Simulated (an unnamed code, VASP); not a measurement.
**Two plane-wave programs on ZnO**

Contents of INCAR:

```
PREC     = Accurate       # precision mode
ENCUT    = 1340           # plane-wave cutoff, eV
EDIFF    = 1E-6           # SCF threshold, eV
ISMEAR   = 0              # smearing method
SIGMA    = 0.01           # smearing width, eV
LREAL    = F              # projectors in reciprocal space
LASPH    = T              # aspherical terms in the spheres
NELM     = 120            # most SCF steps
ALGO     = Normal         # electronic algorithm
ISIF     = 2              # what is computed and relaxed
LWAVE    = F              # write WAVECAR
LCHARG   = T              # write CHGCAR
GGA      = PE             # functional
LELF     = T              # ELF
LVHAR    = T            
NBANDS   = 26             # bands
GGA_COMPAT= F
```

The input KPOINTS:

```
regular mesh
0
Gamma
  12 12 6
```

POSCAR

```
ZnO
1.0
    2.9768605358      0.0000000000      0.0000000000
   -1.4884302679      2.5780368475      0.0000000000
    0.0000000000      0.0000000000      5.1256341728
Zn O
2 2
Direct
    0.0000000000      0.0000000000      0.0000000000
    0.0000000000      0.0000000000      0.5000000000
    0.3333333333      0.6666666667      0.2500000000
    0.6666666667      0.3333333333      0.7500000000
```

Input for the unnamed code:

```yaml
crystal:
  lattice:
    - [2.9768605358, 0.0, 0.0]
    - [-1.4884302679, 2.5780368475, 0.0]
    - [0.0, 0.0, 5.1256341728]
  atoms:
    - { symbol: Zn, position: [0.0, 0.0, 0.0] }
    - { symbol: Zn, position: [0.0, 0.0, 0.5] }
    - { symbol: O, position: [0.3333333333, 0.6666666667, 0.25] }
    - { symbol: O, position: [0.6666666667, 0.3333333333, 0.75] }
kpoints:
  mp_grid: { grid: [12, 12, 6] }
  band_path:
    path:
      - [0.0, 0.0, 0.0]
      - [0.5, 0.0, 0.0]
      - [0.3333333333, 0.3333333333, 0.0]
      - [0.0, 0.0, 0.5]
      - [0.5, 0.0, 0.5]
      - [0.3333333333, 0.3333333333, 0.5]
    npoints: 1
hamiltonian:
  xc: pbe
scf:
  occupations: { method: fixed }
  n_extra_bands: 5
output:
  forces: true
  stress: true
  eigenvalues: true
```

Alike in both runs: task single point; functional PBE; k mesh 12 × 12 × 6; no spin polarisation.

|  | VASP | unnamed code |
| --- | --- | --- |
| version | VASP 6.6.1 | unnamed code |
| potentials or method | VASP PAW PBE potentials, release 64 (Zn, O_h) | plane waves, PAW |
| plane-wave cutoff (eV) | 1340 | 420 |
| occupations | gaussian, width 0.01 eV | fixed |
| valence electrons in the cell | 36 | 36 |

The unnamed code gave:

| Item | Value |
| --- | --- |
| gap on the k mesh at the Fermi level (eV) | 0.75 |
| pressure (GPa) | 8.0 |
| traceless stress, the component that is largest in VASP (GPa) | 0.27 |

Problem. Estimate VASP's values.

Solution. gap on the k mesh at the Fermi level (eV): 0.73; pressure (GPa): 8.9; traceless stress, the component that is largest in VASP (GPa): 0.36.

Time and hardware:

|  | unnamed code | VASP |
| --- | --- | --- |
| wall time | 2.6 s | not given |
| run on | 2 threads | 1 core |
| processor | Arm Neoverse V1 | AMD EPYC 7R43 (Zen 3) |
| launch command | `dft run input.yaml --threads 2 --pin off --max-ram 2764MiB --backend cpu --events-out ev --progress --plain --runs-dir out` | `mpirun -np 1 vasp_std > vasp.out` |

Each time is that of a single run on a shared host, so it is rough. A time includes anything else that the run computed. The unnamed code was a development build.
